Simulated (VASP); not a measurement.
A run of VASP 6.6.1 is set up as follows.

INCAR

```
SYSTEM = PaSb
PREC = Accurate
ENCUT = 520
EDIFF = 1E-6
ISMEAR = 0
SIGMA = 0.05
LREAL = .False.
LASPH = .True.
NELM = 150
ALGO = Normal
ISIF = 2
LWAVE = .False.
LCHARG = .False.
ISPIN = 2
MAGMOM = 2 -2 0 0
LORBIT = 11
LMAXMIX = 6
LDAU = .True.
LDAUTYPE = 2
LDAUL = 3 -1
LDAUU = 3 0
LDAUJ = 0 0
LDAUPRINT = 1
GGA = PE
NBANDS = 30
```

KPOINTS

```
regular mesh
0
Gamma
  10 10 5
  0 0 0
```

Contents of POSCAR:

```
PaSb
1.0
    3.8188329541      0.0000000000      3.8188329541
    0.0000000000      3.8188329541      3.8188329541
    0.0000000000      0.0000000000      7.6376659082
Pa Sb
2 2
Direct
    0.0000000000      0.0000000000      0.0000000000
    0.0000000000      0.0000000000      0.5000000000
    0.5000000000      0.5000000000      0.7500000000
    0.5000000000      0.5000000000      0.2500000000
```

Potentials or basis: VASP PAW PBE potentials, release 64 (Pa, Sb).

Command:

```bash
$ cat potpaw_PBE.64/Pa/POTCAR potpaw_PBE.64/Sb/POTCAR > POTCAR
$ mpirun -np 1 vasp_std > vasp.out
```

Task: Predict the net moment.

Result: 0.00 μB per cell.

Task: What does it give for the pressure?

Result: -6.8 GPa.

Task: Predict the band gap on the k mesh.

Result: 0.05 eV.

Eigenvalues of the final occupation matrices:
```
    site  spin  trace                         eigenvalues
site 1 f     1   0.59  0.02 0.02 0.02 0.10 0.10 0.10 0.22
site 1 f     2   0.31  0.02 0.02 0.02 0.05 0.05 0.05 0.11
site 2 f     1   0.31  0.02 0.02 0.02 0.05 0.05 0.05 0.11
site 2 f     2   0.59  0.02 0.02 0.02 0.10 0.10 0.10 0.22
```

Caveat: the cell stands under tension; spin-orbit coupling is left out, which moves the levels of the heavy elements; the U is typed as a test and isn't derived for this compound. A k mesh can miss the band edges.

The PBE+U single point behind this (4 atoms in its input) needed 13 min on one MPI rank of Intel Xeon Platinum 8259CL (Skylake/Cascade Lake). The host was shared, so the time is rough.
